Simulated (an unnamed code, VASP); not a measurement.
# One calculation of PbS, two programs

Contents of INCAR:

```
SYSTEM = PbS
PREC = Accurate ; ENCUT = 400
EDIFF = 1E-8 ; ISMEAR = -1
SIGMA = 0.02 ; LREAL = .FALSE.
LASPH = .TRUE. ; NELM = 120
ALGO = Normal ; ISIF = 2
LWAVE = .FALSE. ; LCHARG = .FALSE.
GGA = PE ; LEFG = .TRUE.
ISYM = 0 ; NBANDS = 28
GGA_COMPAT = .FALSE.
```

Contents of KPOINTS:

```
regular mesh
0
G
  7 7 7
  0 0 0
```

The input POSCAR:

```
PbS
1.0
    2.0799526950     -5.9912968650      0.0000000000
    2.0799526950      5.9912968650      0.0000000000
    0.0000000000      0.0000000000      4.2793209400
Pb S
2 2
Direct
    0.8694366500      0.1305633500      0.7500000000
    0.1305633500      0.8694366500      0.2500000000
    0.6452029100      0.3547970900      0.7500000000
    0.3547970900      0.6452029100      0.2500000000
```

Input for the unnamed code:

```yaml
crystal:
  lattice:
    - [2.079952695, -5.991296865, 0.0]
    - [2.079952695, 5.991296865, 0.0]
    - [0.0, 0.0, 4.27932094]
  atoms:
    - { symbol: Pb, position: [0.86943665, 0.13056335, 0.75] }
    - { symbol: Pb, position: [0.13056335, 0.86943665, 0.25] }
    - { symbol: S, position: [0.64520291, 0.35479709, 0.75] }
    - { symbol: S, position: [0.35479709, 0.64520291, 0.25] }
  symmetry: { detect: false }
kpoints:
  mp_grid: { grid: [7, 7, 7] }
scf:
  occupations: { method: fermi_dirac, width: 0.02 }
hamiltonian:
  xc: pbe
  pseudopotentials: { kind: paw }
output:
  forces: true
  stress: true
  populations: true
  efg: { quadrupole_moments_barn: { S: -0.0694 }, contact_densities: true }
```

Alike in both runs: task electric field gradients; functional PBE; k mesh 7 × 7 × 7; occupations fermi-dirac, width 0.02 eV; no spin polarisation.

|  | VASP | unnamed code |
| --- | --- | --- |
| version | VASP 6.6.1 | unnamed code |
| potentials or method | VASP PAW PBE potentials, release 64 (Pb_d, S) | plane-wave PAW, scalar-relativistic |
| plane-wave cutoff (eV) | 400 | 420 |
| valence electrons in the cell | 40 | 40 |

```csv
,VASP,unnamed code,unnamed code less VASP
gap on the k mesh at the Fermi level (eV),1.22,1.22,0.000
pressure (GPa),1.0,1.1,+0.07
"traceless stress, the component that is largest in VASP (GPa)",0.25,0.27,+0.015
rms of the force components (eV/Å),0.051,0.051,+0.0008
size of Vzz on the site where it differs most (V/Å²),232.2,231.4,-0.80
```

Atom by atom the forces differ by 0.002 eV/Å (rms over components). With one functional, cell and mesh, what is left measures potentials, basis and numerics.

Neither program's run includes spin-orbit coupling.

How long it took:

|  | unnamed code | VASP |
| --- | --- | --- |
| wall time | 72 s | not given |
| run on | 1 thread | 1 core |
| processor | Arm Neoverse V1 | Intel Xeon 8259CL |
| launch command | `dft run input.yaml --threads 1 --pin off --max-ram 3072MiB --backend cpu --events-out ev --progress --plain --runs-dir out` | `mpirun -np 1 vasp_std > vasp.out` |

Each run was timed once on a host shared with other jobs, which can slow it. A run may also have computed things that aren't shown. The unnamed code was a development build.
